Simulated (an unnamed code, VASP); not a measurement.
# Zr2PdC2 in VASP and in the unnamed code

INCAR

```
  PREC = Accurate
  ENCUT = 600
  EDIFF = 1E-6
  ISMEAR = 0
  SIGMA = 0.1
  LREAL = F
  LASPH = T
  NELM = 60
  ALGO = Normal
  ISIF = 3
  LWAVE = F
  LCHARG = F
  GGA = PE
  IBRION = 2
  NSW = 90
  EDIFFG = -0.04
```

KPOINTS

```
Automatic mesh
0
Gamma
  6 6 6
```

The input POSCAR:

```
Zr2PdC2
1.0
   -1.8404468159      1.8404468159      4.5218078446
    1.8404468159     -1.8404468159      4.5218078446
    1.8404468159      1.8404468159     -4.5218078446
Zr Pd C
2 1 2
Direct
    0.7500000000      0.2500000000      0.5000000000
    0.2500000000      0.7500000000      0.5000000000
    0.0000000000      0.0000000000      0.0000000000
    0.3880000000      0.3880000000      0.0000000000
    0.6120000000      0.6120000000      0.0000000000
```

Input for the unnamed code:

```yaml
crystal:
  lattice:
    - [-1.8404468159, 1.8404468159, 4.5218078446]
    - [1.8404468159, -1.8404468159, 4.5218078446]
    - [1.8404468159, 1.8404468159, -4.5218078446]
  atoms:
    - { symbol: Zr, position: [0.75, 0.25, 0.5] }
    - { symbol: Zr, position: [0.25, 0.75, 0.5] }
    - { symbol: Pd, position: [0.0, 0.0, 0.0] }
    - { symbol: C, position: [0.388, 0.388, 0.0] }
    - { symbol: C, position: [0.612, 0.612, 0.0] }
basis:
  ecutwfc: 420
kpoints:
  mp_grid: { grid: [6, 6, 6] }
hamiltonian:
  xc: pbe
scf:
  occupations: { method: gaussian, width: 0.1 }
  lower_state_search: "off"
output:
  forces: true
  stress: true
  eigenvalues: true
relax:
  adjacent_minimum: "off"
  f_tol: 0.04
  max_steps: 70
  cell: { stress_tol: 0.4 }
```

Alike in both runs: task relaxation of cell and atoms; functional PBE; k mesh 6 × 6 × 6; occupations gaussian, width 0.1 eV; no spin polarisation.

```csv
,VASP,unnamed code
version,VASP 6.6.1,unnamed code
potentials or method,"VASP PAW PBE potentials, release 64 (Zr_sv, Pd, C), cutoff 600 eV","scalar-relativistic, plane waves, PAW"
valence electrons in the cell,42,50
```

The unnamed code gave:

- gap on the k mesh at the Fermi level, each at its own relaxed structure (eV): none
- relaxed volume (Å³/atom): 14.19
- relaxed cell length with the largest relative difference (Å): 4.803

Task: Estimate VASP's values.

Result: gap on the k mesh at the Fermi level, each at its own relaxed structure (eV): none; relaxed volume (Å³/atom): 14.22; relaxed cell length with the largest relative difference (Å): 4.809.

A gap of «none» marks a metal or a gap that the smearing closes. VASP's potentials hold 42 valence electrons a cell and the unnamed code's 50, so a difference there can come from the potentials and not from the codes.

The k mesh is coarse, so the values compare programs but aren't converged. Noted on VASP's run: the volume moved by over 15 %.

Time and hardware:

- unnamed code: 58 s of wall time on 1 thread of an Arm Neoverse V1, started by `dft run input.yaml --threads 1 --pin off --max-ram 2560MiB --backend cpu --events-out ev --progress --plain --runs-dir out`.

Each time is that of a single run on a shared host, so it is rough. The unnamed code's time covers its whole relaxation, of 14 steps. The unnamed code was a development build. These times show the scale of the cost.
